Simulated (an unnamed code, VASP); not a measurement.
# SnSe in VASP and in the unnamed code

Contents of INCAR:

```
SYSTEM = SnSe
ALGO = Normal
EDIFF = 1E-7
ENCUT = 520
GGA = PE
ISIF = 2
ISMEAR = -1
LASPH = .TRUE.
LCHARG = .FALSE.
LREAL = .FALSE.
LWAVE = .FALSE.
NBANDS = 17
NELM = 100
PREC = Accurate
SIGMA = 0.02
```

The input KPOINTS:

```
k-points
0
G
  6 6 6
  0 0 0
```

The input POSCAR:

```
SnSe
1.0
    0.0000000000      3.3548971724      3.3548971724
    3.3548971724      0.0000000000      3.3548971724
    3.3548971724      3.3548971724      0.0000000000
Sn Se
1 1
Direct
    0.0000000000      0.0000000000      0.0000000000
    0.2500000000      0.2500000000      0.2500000000
```

Input for the unnamed code:

```yaml
crystal:
  lattice:
    - [0.0, 3.3548971724, 3.3548971724]
    - [3.3548971724, 0.0, 3.3548971724]
    - [3.3548971724, 3.3548971724, 0.0]
  atoms:
    - { symbol: Sn, position: [0.0, 0.0, 0.0] }
    - { symbol: Se, position: [0.25, 0.25, 0.25] }
kpoints:
  mp_grid: { grid: [6, 6, 6] }
hamiltonian:
  xc: pbe
scf:
  occupations: { method: fermi_dirac, width: 0.02 }
  n_extra_bands: 4
output:
  forces: true
  stress: true
  eigenvalues: true
```

Alike in both runs: task single point; functional PBE; k mesh 6 × 6 × 6; occupations fermi-dirac, width 0.02 eV; no spin polarisation.

|  | VASP | unnamed code |
| --- | --- | --- |
| version | VASP 6.6.1 | unnamed code |
| potentials or method | VASP PAW PBE potentials, release 64 (Sn_d, Se) | plane waves, PAW |
| plane-wave cutoff (eV) | 520 | 420 |
| valence electrons in the cell | 20 | 30 |

```tsv
	VASP	unnamed code	unnamed code less VASP
pressure (GPa)	1.0	1.0	0.00
```

VASP's potentials hold 20 valence electrons a cell and the unnamed code's 30, so a difference there can come from the potentials and not from the codes.

Run times:

- unnamed code: 1.2 s of wall time on 2 threads of an Arm Neoverse V2, started by `dft run input.yaml --threads 2 --pin off --max-ram 2764MiB --backend cpu --events-out ev --progress --plain --runs-dir out`.

Each run was timed once on a shared host, so it is rough. A run may also have computed things that aren't shown. The unnamed code was a development build. These times show the scale of the cost.
